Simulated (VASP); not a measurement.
Set up this calculation in VASP 6.6.1, as the native input.

```
Task                   : single point
Functional             : PBEsol
Potentials or basis    : VASP PAW PBE potentials, release 64 (Si, O, Hf_pv)
Cutoff                 : 600 eV
k mesh                 : 12 × 12 × 12
Occupations            : gaussian, width 0.1 eV
Spin                   : no spin polarisation
Dipole correction      : no
Further INCAR settings : ALGO = Normal; EDIFF = 1e-06; NBANDS = 53
```

The structure of Hf3SiO8 lies in POSCAR:

```
Hf3SiO8
1.0
    4.9440890037      0.0000000000      0.0000000000
    0.0000000000      4.9440890037      0.0000000000
    0.0000000000      0.0000000000      4.9440890037
Si O Hf
1 8 3
Direct
    0.0000000000      0.0000000000      0.0000000000
    0.2409068623      0.2409068623      0.7590931377
    0.2409068623      0.7590931377      0.7590931377
    0.2409068623      0.7590931377      0.2409068623
    0.2409068623      0.2409068623      0.2409068623
    0.7590931377      0.2409068623      0.2409068623
    0.7590931377      0.7590931377      0.2409068623
    0.7590931377      0.7590931377      0.7590931377
    0.7590931377      0.2409068623      0.7590931377
    0.0000000000      0.5000000000      0.5000000000
    0.5000000000      0.0000000000      0.5000000000
    0.5000000000      0.5000000000      0.0000000000
```

One way to write it, as run:

INCAR

```
PREC     = Accurate       # precision mode
ENCUT    = 600            # plane-wave cutoff, eV
EDIFF    = 1E-6           # SCF threshold, eV
ISMEAR   = 0              # smearing method
SIGMA    = 0.1            # smearing width, eV
LREAL    = F              # projectors in reciprocal space
LASPH    = T              # aspherical terms in the spheres
NELM     = 120            # most SCF steps
ALGO     = Normal         # electronic algorithm
ISIF     = 2              # what is computed and relaxed
LWAVE    = F              # write WAVECAR
LCHARG   = T              # write CHGCAR
GGA      = PS             # functional
LELF     = T              # ELF
LVHAR    = T            
NBANDS   = 53             # bands
GGA_COMPAT= F
```

KPOINTS

```
regular mesh
0
Gamma
  12 12 12
```

Potentials or basis: VASP PAW PBE potentials, release 64 (Si, O, Hf_pv).

Run with:

```bash
$ cat potpaw_PBE.64/Si/POTCAR potpaw_PBE.64/O/POTCAR potpaw_PBE.64/Hf_pv/POTCAR > POTCAR
$ mpirun -np 1 vasp_std > vasp.out
```

It gave:

The pressure is -3.2 GPa. The largest force is 0.145 eV/Å. The band gap on the k mesh is zero (bands 41 and 42 overlap by 0.05 eV).

Caveat: the cell stands under tension; the PAW data sets were made with another functional, which shifts forces and pressure a little; spin-orbit coupling is left out, which moves the levels of the heavy elements.

Run time: 15 min on 1 thread of Intel Xeon 8259CL, on a shared host, peak memory 0.6 GiB.
